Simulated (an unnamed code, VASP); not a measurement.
**One calculation of CuO, two programs**

```
Cu O
1.0
     2.01113   -2.01798    0.15669
     2.01113    2.01798    0.15669
    -0.39157    0.00000    5.02945
Cu O
2 2
Direct
  0.00000 0.50000 0.00000
  0.50000 0.00000 0.50000
  0.49998 0.50002 0.25000
  0.50002 0.49998 0.75000
```

Alike in both runs: functional LDA; k mesh 9 × 9 × 5; no spin polarisation.

The unnamed code relaxed the structure, and its values are those at the end. VASP's run is a single point on that final structure, the one shown.

|  | VASP | unnamed code |
| --- | --- | --- |
| version | VASP 6.6.1 | unnamed code |
| potentials or method | VASP PAW LDA potentials, release 64 (Cu, O), cutoff 520 eV | plane waves, PAW |
| occupations | fermi-dirac, width 0.1 eV | fermi-dirac |
| valence electrons in the cell | 34 | 50 |

VASP gave:

| Item | Value |
| --- | --- |
| pressure (GPa) | 1.1 |

Question: Which values does the unnamed code return?

Answer: Pressure (GPa): 0.0.

LDA's correlation is that of Perdew and Zunger in VASP and of Perdew and Wang (1992) in the unnamed code. VASP's potentials hold 34 valence electrons a cell and the unnamed code's 50, so a difference there can come from the potentials and not from the codes.
